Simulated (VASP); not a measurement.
Input of a VASP 6.6.1 run:

INCAR

```
SYSTEM = DyBe
  ALGO = Normal
  EDIFF = 1E-6
  ENCUT = 600
  GGA = PE
  GGA_COMPAT = .FALSE.
  ISIF = 2
  ISMEAR = 0
  LASPH = .TRUE.
  LCHARG = .FALSE.
  LMAXMIX = 6
  LREAL = .FALSE.
  LWAVE = .FALSE.
  NBANDS = 32
  NELM = 200
  PREC = Accurate
  SIGMA = 0.2
```

KPOINTS

```
k-points
0
G
  6 4 4
  0 0 0
```

File POSCAR:

```
DyBe
1.0
    0.0000000000      0.0000000000     -4.0286544991
    2.3842279939     -4.1296040223      0.0000000000
   -7.1526839818     -4.1296040223      0.0000000000
Dy Be
4 4
Direct
    0.7500000000      0.5000000000      0.8333333333
    0.7500000000      1.0000000000      0.3333333333
    0.2500000000      1.0000000000      0.6666666667
    0.2500000000      0.5000000000      0.1666666667
    0.0000000000      0.0000000000      1.0000000000
    0.0000000000      0.5000000000      0.5000000000
    0.5000000000      0.0000000000      1.0000000000
    0.5000000000      0.5000000000      0.5000000000
```

Potentials or basis: VASP PAW PBE potentials, release 64 (Dy_3, Be), 4f in core.

Launch:

```console
$ cat potpaw_PBE.64/Dy_3/POTCAR potpaw_PBE.64/Be/POTCAR > POTCAR
$ mpirun -np 1 vasp_std > vasp.out
```

**Question.** Predict the band gap on the k mesh.

**Answer.** Zero (bands 22 and 23 overlap by 1.56 eV).

**Question.** Estimate the largest force.

**Answer.** 0.004 eV/Å.

**Question.** What does it give for the pressure?

**Answer.** 0.3 GPa.

Forces on the atoms (eV/Å):
```
Dy   0.004  0.002  0.000
Dy   0.004  0.002  0.000
Dy  -0.004 -0.002  0.000
Dy  -0.004 -0.002  0.000
Be   0.000  0.000  0.000
Be   0.000  0.000  0.000
Be   0.000  0.000  0.000
Be   0.000  0.000  0.000
```

Caveat: spin-orbit coupling is left out, which moves the levels of the heavy elements; the 4f electrons are frozen in the core, so they carry no moment and show no levels. Spin polarisation is off, so any magnetic state and its effect on volume and gap are missing.

Time and hardware: the PBE single point behind this (8 atoms in its input) took 1.8 min of wall time on one MPI rank of Intel Xeon 6975P-C (Granite Rapids). The host was shared, so the time is rough.
